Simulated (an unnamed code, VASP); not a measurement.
**KTaO3: VASP beside the unnamed code**

File INCAR:

```
SYSTEM = KTaO3
  PREC = Accurate
  ENCUT = 520
  EDIFF = 1E-8
  ISMEAR = -1
  SIGMA = 0.02
  LREAL = .FALSE.
  LASPH = .TRUE.
  NELM = 120
  ALGO = Normal
  ISIF = 2
  LWAVE = .FALSE.
  LCHARG = .FALSE.
  GGA = PS
  LEFG = .TRUE.
  NBANDS = 27
  GGA_COMPAT = .FALSE.
```

KPOINTS

```
Automatic mesh
0
G
  6 6 6
  0 0 0
```

File POSCAR:

```
KTaO3
1.0
    3.9883000000      0.0000000000      0.0000000000
    0.0000000000      3.9883000000      0.0000000000
    0.0000000000      0.0000000000      3.9883000000
K Ta O
1 1 3
Direct
    0.5000000000      0.5000000000      0.5000000000
    0.0000000000      0.0000000000      0.0000000000
    0.5000000000      0.0000000000      0.0000000000
    0.0000000000      0.5000000000      0.0000000000
    0.0000000000      0.0000000000      0.5000000000
```

Input for the unnamed code:

```yaml
crystal:
  lattice:
    - [3.9883, 0.0, 0.0]
    - [0.0, 3.9883, 0.0]
    - [0.0, 0.0, 3.9883]
  atoms:
    - { symbol: K, position: [0.5, 0.5, 0.5] }
    - { symbol: Ta, position: [0.0, 0.0, 0.0] }
    - { symbol: O, position: [0.5, 0.0, 0.0] }
    - { symbol: O, position: [0.0, 0.5, 0.0] }
    - { symbol: O, position: [0.0, 0.0, 0.5] }
kpoints:
  mp_grid: { grid: [6, 6, 6] }
scf:
  occupations: { method: fermi_dirac, width: 0.02 }
hamiltonian:
  xc: pbesol
  pseudopotentials: { kind: all_electron, datasets: crystal }
output:
  forces: true
  stress: true
  populations: false
  efg:
    quadrupole_moments_barn: { K: 0.0603, Ta: 3.17, O: -0.02558 }
    contact_densities: true
```

Alike in both runs: task electric field gradients; functional PBEsol; k mesh 6 × 6 × 6; occupations fermi-dirac, width 0.02 eV; no spin polarisation.

```csv
,VASP,unnamed code
version,VASP 6.6.1,unnamed code
potentials or method,"VASP PAW PBE potentials, release 64 (K_sv, Ta_pv, O), cutoff 520 eV","all-electron PAW with datasets made for the crystal, scalar-relativistic"
```

```csv
,VASP,unnamed code,unnamed code less VASP
pressure (GPa),0.3,-0.4,-0.72
size of Vzz on the site where it differs most (V/Å²),18.0,19.2,+1.23
```

VASP's potentials were made for PBE, not for PBEsol. The unnamed code ran all-electron here, and VASP with PAW potentials.

Neither program's run includes spin-orbit coupling.

Time and hardware:

|  | VASP | unnamed code |
| --- | --- | --- |
| wall time | not given | 27 s |
| run on | 1 core | 1 thread |
| processor | Intel Xeon 8259CL | Intel Xeon at 2.6 GHz (Ice Lake) |
| launch command | `mpirun -np 1 vasp_std > vasp.out` | `dft run input.yaml --threads 1 --pin off --max-ram 2560MiB --backend cpu --events-out ev --progress --plain --runs-dir out` |

Each run was timed once on a host shared with other jobs, which can slow it. A time includes anything else that the run computed. The unnamed code was a development build. These times show the scale of the cost.
